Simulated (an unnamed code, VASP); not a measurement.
BaS: VASP beside the unnamed code

Contents of POSCAR:

```
BaS
1.0
    0.0000000000      3.5194117709      3.5194117709
    3.5194117709      0.0000000000      3.5194117709
    3.5194117709      3.5194117709      0.0000000000
Ba S
1 1
Direct
    0.0000000000      0.0000000000      0.0000000000
    0.2500000000      0.2500000000      0.2500000000
```

INCAR.step1

```
SYSTEM = BaS
ALGO = Normal ; EDIFF = 1E-5
ENCUT = 520 ; GGA = PE
ISIF = 2 ; ISMEAR = 0
LASPH = .TRUE. ; LCHARG = .FALSE.
LREAL = .FALSE. ; LWAVE = .TRUE.
NBANDS = 15 ; NELM = 100
PREC = Accurate ; SIGMA = 0.01
```

INCAR.step2

```
SYSTEM = BaS
AEXX = 0.75 ; ALGO = Normal
EDIFF = 1E-7 ; ENCUT = 520
GGA = PE ; ISIF = 2
ISMEAR = 0 ; ISTART = 1
LASPH = .TRUE. ; LCHARG = .FALSE.
LHFCALC = .TRUE. ; LREAL = .FALSE.
LWAVE = .FALSE. ; NBANDS = 15
NELM = 100 ; PREC = Accurate
PRECFOCK = Normal ; SIGMA = 0.01
```

KPOINTS

```
k-points
0
G
  4 4 4
  0 0 0
```

Input for the unnamed code:

```yaml
crystal:
  lattice:
    - [0.0, 3.5194117709, 3.5194117709]
    - [3.5194117709, 0.0, 3.5194117709]
    - [3.5194117709, 3.5194117709, 0.0]
  atoms:
    - { symbol: Ba, position: [0.0, 0.0, 0.0] }
    - { symbol: S, position: [0.25, 0.25, 0.25] }
kpoints:
  mp_grid: { grid: [4, 4, 4] }
hamiltonian:
  xc: { exchange: pbe, correlation: pbe, exx: { coeff: 0.75 } }
scf:
  occupations: { method: fixed }
  n_extra_bands: 4
output:
  forces: true
  stress: true
  eigenvalues: true
```

Alike in both runs: task single point; functional PBE-based global hybrid with a share of 0.75 of exact exchange; k mesh 4 × 4 × 4; no spin polarisation.

|  | VASP | unnamed code |
| --- | --- | --- |
| version | VASP 6.6.1 | unnamed code |
| potentials or method | VASP PAW PBE potentials, release 64 (Ba_sv, S) | plane waves |
| plane-wave cutoff (eV) | 520 | 420 |
| occupations | gaussian, width 0.01 eV | fixed |
| valence electrons in the cell | 16 | 16 |

|  | VASP | unnamed code | unnamed code less VASP |
| --- | --- | --- | --- |
| gap on the k mesh at the Fermi level (eV) | 7.75 | 7.72 | -0.029 |
| pressure (GPa) | -0.3 | -0.6 | -0.23 |

VASP's potentials were made for PBE, not for PBE-based global hybrid. The unnamed code's warnings: stress exchange threshold loose, stress scf threshold loose.

Spin-orbit coupling is off throughout.

Cost of the runs:

|  | VASP | unnamed code |
| --- | --- | --- |
| wall time | not given | 18 s |
| run on | 1 core | 4 threads |
| processor | Intel Xeon 6975P-C (Granite Rapids) | Arm Neoverse N1 |
| launch command | `mpirun -np 1 vasp_std > vasp.out` | `dft run input.yaml --threads 4 --pin off --max-ram 3686MiB --backend cpu --events-out ev --progress --plain --runs-dir out` |

Each run was timed once on a host shared with other jobs, which can slow it. A run may also have computed things that aren't shown. The unnamed code was a development build.
